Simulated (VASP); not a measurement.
Wanted: the native input for a VASP 6.6.1 run.

| Quantity | Value |
| --- | --- |
| Task | single point |
| Functional | PBE |
| Dispersion | D3(BJ) |
| Potentials or basis | VASP PAW PBE potentials, release 64 (C_h, F_h, H_h) |
| Cutoff | 1010 eV |
| k mesh | 2 × 2 × 1 |
| Occupations | gaussian, width 0.02 eV |
| Spin | no spin polarisation |
| Dipole correction | no |
| Further INCAR settings | LREAL = Auto; ALGO = Normal; EDIFF = 1e-06; NBANDS = 56; NELMDL = -8 |

The structure of HC18F lies in POSCAR:

```
HC18F
1.0
    7.3980000000      0.0000000000      0.0000000000
   -3.6990000000      6.4068560000      0.0000000000
    0.0000000000      0.0000000000     11.0000000000
C F H
18 1 1
Direct
    0.0176371770      0.0054065520      0.0856955455
    0.2373312390      0.1152496638      0.0856589091
    0.0161704196      0.3362967733      0.0857173636
    0.2385093269      0.4472316843      0.0857628182
    0.0151844509      0.6710055603      0.0857420000
    0.2394928468      0.7834049961      0.0857523636
    0.3495625377      0.0030634370      0.0855988182
    0.5721103634      0.1143223759      0.0855466364
    0.3485893894      0.3376175460      0.0856350000
    0.5730895582      0.4498782242      0.0856086364
    0.3507327911      0.6719632843      0.0860556364
    0.5709863128      0.7821007683      0.0858099091
    0.6821504427      0.0046985604      0.0855646364
    0.9064586104      0.1166355229      0.0856439091
    0.6842985659      0.3387374400      0.0856572727
    0.9040139003      0.4485903851      0.0857380909
    0.6831128452      0.6695552390      0.0856329091
    0.9054764793      0.7809702606      0.0856777273
    0.4511891598      0.7506394712      0.3694745455
    0.4479634510      0.7386295244      0.2843910000
```

These files were run (other wordings do the same):

INCAR

```
SYSTEM = HC18F
  ALGO = Normal
  EDIFF = 1E-6
  ENCUT = 1010
  GGA = PE
  GGA_COMPAT = .False.
  ISIF = 2
  ISMEAR = 0
  IVDW = 12
  LASPH = .True.
  LCHARG = .False.
  LREAL = Auto
  LWAVE = .False.
  NBANDS = 56
  NELM = 120
  NELMDL = -8
  PREC = Accurate
  SIGMA = 0.02
```

KPOINTS

```
k-points
0
Gamma
  2 2 1
  0 0 0
```

Potentials or basis: VASP PAW PBE potentials, release 64 (C_h, F_h, H_h).

The run is started by

```console
$ cat potpaw_PBE.64/C_h/POTCAR potpaw_PBE.64/F_h/POTCAR potpaw_PBE.64/H_h/POTCAR > POTCAR
$ mpirun -np 1 vasp_std > vasp.out
```

It gave:

```yaml
Largest_force: 0.024 eV/Å
Band_gap_on_the_k_mesh: 0.19 eV
Dispersion_energy_per_atom: -0.085 eV
```

Caveat: the k points lie up to 0.49 Å⁻¹ apart; there is no dipole correction, which matters where the two faces differ.

Run time: 14 min on 1 thread of Intel(R) Xeon(R) Platinum 8488C (Sapphire Rapids), with other jobs on the host, peak memory 1.4 GiB.
